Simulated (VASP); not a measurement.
Wanted: the native input for a VASP 6.6.1 run.

| Item | Value |
| --- | --- |
| Task | single point |
| Functional | r2SCAN |
| Potentials or basis | VASP PAW PBE potentials, release 64 (Sc_sv, Al, N_h) |
| Cutoff | 1460 eV |
| k mesh | 8 × 8 × 8 |
| Occupations | gaussian, width 0.01 eV |
| Spin | no spin polarisation |
| Dipole correction | no |
| Further INCAR settings | ALGO = Normal; EDIFF = 1e-06; NBANDS = 20 |

ScAlN2:

```
Sc Al N
1.0
     1.54825    0.89388    5.01179
    -1.54825    0.89388    5.01179
     0.00000   -1.78776    5.01179
Sc Al N
1 1 2
Direct
  0.00000 0.00000 0.00000
  0.50000 0.50000 0.50000
  0.24331 0.24331 0.24331
  0.75669 0.75669 0.75669
```

These files were run (other wordings do the same):

POSCAR

```
ScAlN2
1.0
    1.5482469344      0.8938807843      5.0117914074
   -1.5482469344      0.8938807843      5.0117914074
    0.0000000000     -1.7877615687      5.0117914074
Sc Al N
1 1 2
Direct
    1.0000000000      0.0000000000      0.0000000000
    0.5000000000      0.5000000000      0.5000000000
    0.2433103314      0.2433103314      0.2433103314
    0.7566896686      0.7566896686      0.7566896686
```

INCAR.step1

```
PREC = Accurate ; ENCUT = 1460
ISMEAR = 0 ; SIGMA = 0.01
LREAL = F ; LASPH = T
NELM = 120 ; NBANDS = 20
GGA = PE ; ALGO = Normal
EDIFF = 1E-5 ; LWAVE = T
LCHARG = F ; GGA_COMPAT = F
```

INCAR.step2

```
PREC = Accurate ; ENCUT = 1460
EDIFF = 1E-6 ; ISMEAR = 0
SIGMA = 0.01 ; LREAL = F
LASPH = T ; NELM = 120
ALGO = Normal ; ISIF = 2
LWAVE = F ; LCHARG = F
METAGGA = R2SCAN ; LMIXTAU = T
NBANDS = 20 ; ISTART = 1
GGA_COMPAT = F
```

KPOINTS

```
Automatic mesh
0
Gamma
  8 8 8
```

Potentials or basis: VASP PAW PBE potentials, release 64 (Sc_sv, Al, N_h).

The run is started by

```console
$ cat potpaw_PBE.64/Sc_sv/POTCAR potpaw_PBE.64/Al/POTCAR potpaw_PBE.64/N_h/POTCAR > POTCAR
$ cp INCAR.step1 INCAR
$ mpirun -np 1 vasp_std > vasp.out
$ cp INCAR.step2 INCAR
$ mpirun -np 1 vasp_std > vasp.out
```

It gave:

```
Pressure               : -11.7 GPa
Band gap on the k mesh : 1.26 eV (least direct gap 3.09 eV)
```

Caveat: the cell stands under tension; the PAW data sets were made with another functional, which shifts forces and pressure a little.

Run time: 100 min on 1 thread of Intel(R) Xeon(R) Platinum 8488C (Sapphire Rapids) (shared host), peak memory 0.99 GiB.
